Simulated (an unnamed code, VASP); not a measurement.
**One calculation of Hf2NO, two programs**

```
Hf N O
1.0
     1.61338    0.93149    5.51091
    -1.61338    0.93149    5.51091
     0.00000   -1.86297    5.51091
Hf N O
2 1 1
Direct
  0.23000 0.23000 0.23000
  0.77000 0.77000 0.77000
  0.00000 0.00000 0.00000
  0.50000 0.50000 0.50000
```

Change from the starting cell: species swapped into the KPrO2 type (R-3m, No. 166).

Alike in both runs: task relaxation of cell and atoms; functional PBE; k mesh 6 × 6 × 6; occupations gaussian, width 0.1 eV; no spin polarisation.

|  | VASP | unnamed code |
| --- | --- | --- |
| version | VASP 6.6.1 | unnamed code |
| potentials or method | VASP PAW PBE potentials, release 64 (Hf_pv, N, O) | scalar-relativistic, plane waves, PAW |
| plane-wave cutoff (eV) | 600 | 420 |
| valence electrons in the cell | 31 | 63 |

The unnamed code gave:

| Quantity | Value |
| --- | --- |
| gap on the k mesh at the Fermi level, each at its own relaxed structure (eV) | none |
| relaxed volume (Å³/atom) | 11.99 |
| relaxed length of the cell vector where the two differ most in proportion (Å) | 5.782 |

Q: Estimate VASP's values.

A: gap on the k mesh at the Fermi level, each at its own relaxed structure (eV): none; relaxed volume (Å³/atom): 11.78; relaxed length of the cell vector where the two differ most in proportion (Å): 5.458.

A gap of «none» marks a metal or a gap that the smearing closes. One of these differences is far larger than is usual between the two programs; its cause wasn't traced. VASP's potentials hold 31 valence electrons a cell and the unnamed code's 63, so a difference there can come from the potentials and not from the codes.

The k mesh is coarse, so the values compare programs but aren't converged. Spin-orbit coupling is off throughout.

Run times:

|  | VASP | unnamed code |
| --- | --- | --- |
| wall time | not given | 34 s |
| run on | 1 core | 1 thread |
| processor | Intel Xeon 6975P-C (Granite Rapids) | Intel Xeon Platinum 8259CL (Skylake/Cascade Lake) |
| launch command | `mpirun -np 1 vasp_std > vasp.out` | `dft run input.yaml --threads 1 --pin off --max-ram 2560MiB --backend cpu --events-out ev --progress --plain --runs-dir out` |

Each run was timed once on a host shared with other jobs, which can slow it. The unnamed code's time covers its whole relaxation, of 8 steps. The unnamed code was a development build. These times show the scale of the cost.
